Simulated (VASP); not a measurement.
Y: single point with PBE

Y:

```
Y
1.0
     4.87000    0.00000    0.00000
    -2.43500    4.21754    0.00000
     0.00000    0.00000    4.06000
Y
1
Direct
  0.00000 0.00000 0.00000
```

```yaml
Program: VASP 6.6.1
Task: single point
Functional: PBE
Potentials_or_basis: VASP PAW PBE potentials, release 64 (Y_sv)
Cutoff: 400 eV
k_mesh: 9 × 9 × 8
Occupations: gaussian, width 0.1 eV
Spin: no spin polarisation
```

```json
{
  "Pressure": "-5.5 GPa",
  "Band gap on the k mesh": "zero (an odd number of electrons rules out a gap without spin polarisation)"
}
```

Stress tensor (GPa, compression positive):
```
-5.39  0.00  0.00
 0.00 -5.39  0.00
 0.00  0.00 -5.80
```

Levels at points of the mesh, in eV from the Fermi level:
| k point | band 2 | band 3 | band 4 | band 5 | band 6 | band 7 | band 8 | band 9 |
| --- | --- | --- | --- | --- | --- | --- | --- | --- |
| (0.00, 0.00, 0.00) | -24.75 | -24.75 | -24.56 | -2.96 | -0.18 | 0.66 | 0.66 | 1.91 |
| (0.00, 0.00, 0.50) | -24.75 | -24.75 | -24.63 | -1.21 | 0.02 | 0.89 | 0.89 | 0.93 |

Run time: 43 s on 1 thread of Intel Xeon 8259CL (shared host), peak memory 0.17 GiB.
